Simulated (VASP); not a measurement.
A run of VASP 6.6.1 is set up as follows.

File INCAR:

```
SYSTEM = Rb3Ba
PREC = Accurate
ENCUT = 500
EDIFF = 1E-6
ISMEAR = -1
SIGMA = 0.05
LREAL = .FALSE.
LASPH = .TRUE.
NELM = 120
ALGO = Normal
ISIF = 2
LWAVE = .FALSE.
LCHARG = .TRUE.
GGA = PS
LELF = .TRUE.
LVHAR = .TRUE.
NBANDS = 26
GGA_COMPAT = .FALSE.
```

File KPOINTS:

```
regular mesh
0
G
  6 6 6
  0 0 0
```

POSCAR

```
Rb3Ba
1.0
   -3.3714590000      3.3714590000      7.3713480000
    3.3714590000     -3.3714590000      7.3713480000
    3.3714590000      3.3714590000     -7.3713480000
Ba Rb
1 3
Direct
    0.0000000000      0.0000000000      0.0000000000
    0.5000000000      0.5000000000      0.0000000000
    0.2500000000      0.7500000000      0.5000000000
    0.7500000000      0.2500000000      0.5000000000
```

Potentials or basis: VASP PAW PBE potentials, release 64 (Ba_sv, Rb_sv).

Command:

```bash
$ cat potpaw_PBE.64/Ba_sv/POTCAR potpaw_PBE.64/Rb_sv/POTCAR > POTCAR
$ mpirun -np 1 vasp_std > vasp.out
```

Question: What does it give for the pressure?

Answer: -0.2 GPa.

Question: Predict the band gap on the k mesh.

Answer: Zero (an odd number of electrons rules out a gap without spin polarisation).

Caveat: the PAW data sets were made with another functional, which shifts forces and pressure a little; spin-orbit coupling is left out, which moves the levels of the heavy elements.

Run time: the PBEsol single point behind this (4 atoms in its input) took 5.5 min of wall time on one MPI rank of Intel Xeon (Emerald Rapids). The host was shared with other jobs.
